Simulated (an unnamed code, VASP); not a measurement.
## Two plane-wave programs on InSb

The input INCAR:

```
SYSTEM = InSb
PREC     = Accurate       ! precision mode
ENCUT    = 500            ! plane-wave cutoff, eV
EDIFF    = 1E-6           ! SCF threshold, eV
ISMEAR   = 0              ! smearing method
SIGMA    = 0.01           ! smearing width, eV
LREAL    = .False.        ! projectors in reciprocal space
LASPH    = .True.         ! aspherical terms in the spheres
NELM     = 120            ! most SCF steps
ALGO     = Normal         ! electronic algorithm
ISIF     = 2              ! what is computed and relaxed
LWAVE    = .False.        ! write WAVECAR
LCHARG   = .False.        ! write CHGCAR
GGA      = PE             ! functional
NBANDS   = 16             ! bands
GGA_COMPAT= .False.
```

File KPOINTS:

```
Automatic mesh
0
Gamma
  10 10 10
  0 0 0
```

Contents of POSCAR:

```
InSb
1.0
   -0.0267514874      3.3239011026      3.3506525900
    3.3239011026     -0.0267514874      3.3506525900
    3.2971496152      3.2971496152      0.0000000000
In Sb
1 1
Direct
   -0.0012090847     -0.0012090847      0.0012090847
    0.2512090847      0.2512090847      0.2487909153
```

Input for the unnamed code:

```yaml
crystal:
  lattice:
    - [-0.0267514878, 3.3239011026, 3.3506525903]
    - [3.3239011026, -0.0267514878, 3.3506525903]
    - [3.2971496148, 3.2971496148, 0.0]
  atoms:
    - { symbol: In, position: [-0.0012090845, -0.0012090845, 0.0012090845] }
    - { symbol: Sb, position: [0.2512090845, 0.2512090845, 0.2487909155] }
basis:
  ecutwfc: 420
kpoints:
  mp_grid: { grid: [10, 10, 10] }
  band_path:
    path:
      - [0.0, 0.0, 0.0]
      - [0.0, 0.0, 0.0]
      - [0.0, 0.0, 0.0]
      - [0.0, 0.0, 0.0]
      - [0.0, 0.0, 0.0]
      - [0.0, 0.0, 0.0]
      - [0.0, 0.0, 0.0]
      - [0.0, 0.0, 0.0]
      - [0.0, 0.0, 0.0]
      - [0.0, 0.0, 0.0]
      - [0.0, 0.0, 0.0]
      - [0.0, 0.0, 0.0]
      - [0.0, 0.0, 0.0]
      - [0.0, 0.0, 0.0]
      - [0.0, 0.0, 0.0]
      - [0.0, 0.0, 0.0]
      - [0.0, 0.0, 0.0]
      - [0.0, 0.0, 0.0]
      - [0.0, 0.0, 0.0]
      - [0.0, 0.0, 0.0]
      - [0.0, 0.0, 0.0]
      - [0.0, 0.0, 0.0]
      - [0.0, 0.0, 0.0]
      - [0.0, 0.0, 0.0]
      - [0.0, 0.0, 0.0]
      - [0.0, 0.0, 0.0]
      - [0.3, 0.3, 0.0]
      - [0.3166666667, 0.3166666667, 0.0]
      - [0.3333333333, 0.3333333333, 0.0]
      - [0.35, 0.35, 0.0]
      - [0.3666666667, 0.3666666667, 0.0]
      - [0.3833333333, 0.3833333333, 0.0]
      - [0.4, 0.4, 0.0]
      - [0.4166666667, 0.4166666667, 0.0]
      - [0.4333333333, 0.4333333333, 0.0]
      - [0.45, 0.45, 0.0]
      - [0.4666666667, 0.4666666667, 0.0]
      - [0.4833333333, 0.4833333333, 0.0]
      - [0.5, 0.5, 0.0]
      - [0.0, 0.3, 0.3]
      - [0.0, 0.3166666667, 0.3166666667]
      - [0.0, 0.3333333333, 0.3333333333]
      - [0.0, 0.35, 0.35]
      - [0.0, 0.3666666667, 0.3666666667]
      - [0.0, 0.3833333333, 0.3833333333]
      - [0.0, 0.4, 0.4]
      - [0.0, 0.4166666667, 0.4166666667]
      - [0.0, 0.4333333333, 0.4333333333]
      - [0.0, 0.45, 0.45]
      - [0.0, 0.4666666667, 0.4666666667]
      - [0.0, 0.4833333333, 0.4833333333]
      - [0.0, 0.5, 0.5]
      - [0.5, 0.5, 0.5]
      - [0.5, 0.5, 0.5]
      - [0.5, 0.5, 0.5]
      - [0.5, 0.5, 0.5]
      - [0.5, 0.5, 0.5]
      - [0.5, 0.5, 0.5]
      - [0.5, 0.5, 0.5]
      - [0.5, 0.5, 0.5]
      - [0.5, 0.5, 0.5]
      - [0.5, 0.5, 0.5]
      - [0.5, 0.5, 0.5]
      - [0.5, 0.5, 0.5]
      - [0.5, 0.5, 0.5]
      - [0.0, 0.0, 0.5]
      - [0.0, 0.0, 0.5]
      - [0.0, 0.0, 0.5]
      - [0.0, 0.0, 0.5]
      - [0.0, 0.0, 0.5]
      - [0.0, 0.0, 0.5]
      - [0.0, 0.0, 0.5]
      - [0.0, 0.0, 0.5]
      - [0.0, 0.0, 0.5]
      - [0.0, 0.0, 0.5]
      - [0.0, 0.0, 0.5]
      - [0.0, 0.0, 0.5]
      - [0.0, 0.0, 0.5]
    npoints: 1
hamiltonian:
  xc: pbe
  pseudopotentials: { kind: paw }
scf:
  occupations: { method: gaussian, width: 0.01 }
  n_extra_bands: 5
output:
  eigenvalues: true
```

Alike in both runs: task single point; functional PBE; k mesh 10 × 10 × 10; occupations gaussian, width 0.01 eV; no spin polarisation.

```csv
,VASP,unnamed code
version,VASP 6.6.1,unnamed code
potentials or method,"VASP PAW PBE potentials, release 64 (In_d, Sb), cutoff 500 eV","scalar-relativistic, plane waves, PAW"
valence electrons in the cell,18,28
```

The unnamed code gave:

- gap on the k mesh at the Fermi level (eV): 0.08
- least direct gap on the mesh (eV): 0.08

**Question.** What did VASP give for the same quantities?

**Answer.** gap on the k mesh at the Fermi level (eV): 0.09; least direct gap on the mesh (eV): 0.09.

VASP's potentials hold 18 valence electrons a cell and the unnamed code's 28, so a difference there can come from the potentials and not from the codes.

Spin-orbit coupling is off throughout.

Cost of the runs:

- unnamed code: 9.6 s of wall time on 2 threads of an Intel Xeon at 2.3 GHz, started by `dft run input.yaml --threads 2 --pin off --max-ram 6144MiB --backend cpu --events-out ev --progress --plain --runs-dir out`.

Each time is that of a single run on a host shared with other jobs, which can slow it. A time includes anything else that the run computed. The unnamed code was a development build.
